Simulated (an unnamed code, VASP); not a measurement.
HfO2 in VASP and in the unnamed code

The input INCAR:

```
SYSTEM = HfO2
  PREC = Accurate
  ENCUT = 520
  EDIFF = 1E-7
  ISMEAR = 0
  SIGMA = 0.05
  LREAL = .FALSE.
  LASPH = .TRUE.
  NELM = 150
  ALGO = Normal
  ISIF = 2
  LWAVE = .FALSE.
  LCHARG = .TRUE.
  MAGMOM = 0 0 0 0 0 0 0 0 0
  LORBIT = 11
  LSORBIT = .TRUE.
  GGA_COMPAT = .FALSE.
  LORBMOM = .TRUE.
  LMAXMIX = 4
  GGA = PE
  LVHAR = .TRUE.
  NBANDS = 35
```

KPOINTS

```
Automatic mesh
0
G
  14 14 14
  0 0 0
```

POSCAR

```
HfO2
1.0
    0.0000000000      2.5575000000      2.5575000000
    2.5575000000      0.0000000000      2.5575000000
    2.5575000000      2.5575000000      0.0000000000
Hf O
1 2
Direct
    0.0000000000      0.0000000000      0.0000000000
    0.2500000000      0.2500000000      0.2500000000
    0.7500000000      0.7500000000      0.7500000000
```

Input for the unnamed code:

```yaml
crystal:
  lattice:
    - [0.0, 2.5575, 2.5575]
    - [2.5575, 0.0, 2.5575]
    - [2.5575, 2.5575, 0.0]
  atoms:
    - { symbol: Hf, position: [0.0, 0.0, 0.0] }
    - { symbol: O, position: [0.25, 0.25, 0.25] }
    - { symbol: O, position: [0.75, 0.75, 0.75] }
basis:
  ecutwfc: 420
kpoints:
  mp_grid: { grid: [14, 14, 14] }
hamiltonian:
  xc: pbe
scf:
  occupations: { method: gaussian, width: 0.05 }
output:
  forces: true
  eigenvalues: true
  eigenstates:
    nscf_kmesh: { grid: [28, 28, 28] }
    top_band: c12
    de_dk: true
    localisation: true
  stress: true
checkpoint:
  write: ck
  compress: false
  write_wavefunctions: false
  write_every: 100000
magnetization:
  noncollinear: true
  spin_orbit: true
```

Alike in both runs: task single point; functional PBE; k mesh 14 × 14 × 14; occupations gaussian, width 0.05 eV; non-collinear spin, spin-orbit coupling.

```csv
,VASP,unnamed code
version,VASP 6.6.1,unnamed code
potentials or method,"VASP PAW PBE potentials, release 64 (Hf_pv, O)","plane waves, PAW"
plane-wave cutoff (eV),520,420
valence electrons in the cell,22,38
```

|  | VASP | unnamed code | unnamed code less VASP |
| --- | --- | --- | --- |
| pressure (GPa) | -5.9 | -2.7 | +3.19 |

With one functional, cell and mesh, what is left measures potentials, basis and numerics. VASP's potentials hold 22 valence electrons a cell and the unnamed code's 38, so a difference there can come from the potentials and not from the codes.

How long it took:

|  | VASP | unnamed code |
| --- | --- | --- |
| wall time | not given | 100 s |
| run on | 1 core | 1 thread |
| processor | AMD EPYC 7R43 (Zen 3) | AMD EPYC 9R45 (Zen 5) |
| launch command | `mpirun -np 1 vasp_ncl > vasp.out` | `dft run input.yaml --threads 1 --pin off --max-ram 3072MiB --backend cpu --events-out ev --progress --plain --runs-dir out` |

Each run was timed once on a shared host, so it is rough. A run may also have computed things that aren't shown. The unnamed code was a development build.
